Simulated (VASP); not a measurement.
Here is a VASP 6.6.1 calculation.

Contents of INCAR:

```
SYSTEM = Sr
ALGO = Normal
EDIFF = 1E-6
ENCUT = 500
GGA = PS
GGA_COMPAT = .False.
ISIF = 2
ISMEAR = 1
LASPH = .True.
LCHARG = .False.
LREAL = .False.
LWAVE = .False.
NBANDS = 11
NELM = 120
PREC = Accurate
SIGMA = 0.05
```

Contents of KPOINTS:

```
k-points
0
Gamma
  13 13 13
  0 0 0
```

Contents of POSCAR:

```
Sr
1.0
    0.0000000000      2.9571639358      2.9571639358
    2.9571639358      0.0000000000      2.9571639358
    2.9571639358      2.9571639358      0.0000000000
Sr
1
Direct
    0.0000000000      0.0000000000      0.0000000000
```

Potentials or basis: VASP PAW PBE potentials, release 64 (Sr_sv).

The run is started by

```console
$ cat potpaw_PBE.64/Sr_sv/POTCAR > POTCAR
$ mpirun -np 1 vasp_std > vasp.out
```

Estimate the pressure.

0.0 GPa.

Caveat: the PAW data sets were made with another functional, which shifts forces and pressure a little.

Run time: the PBEsol single point behind this took 32 s on one MPI rank of Intel Xeon 8481C. The host was shared with other jobs, which can slow a run.
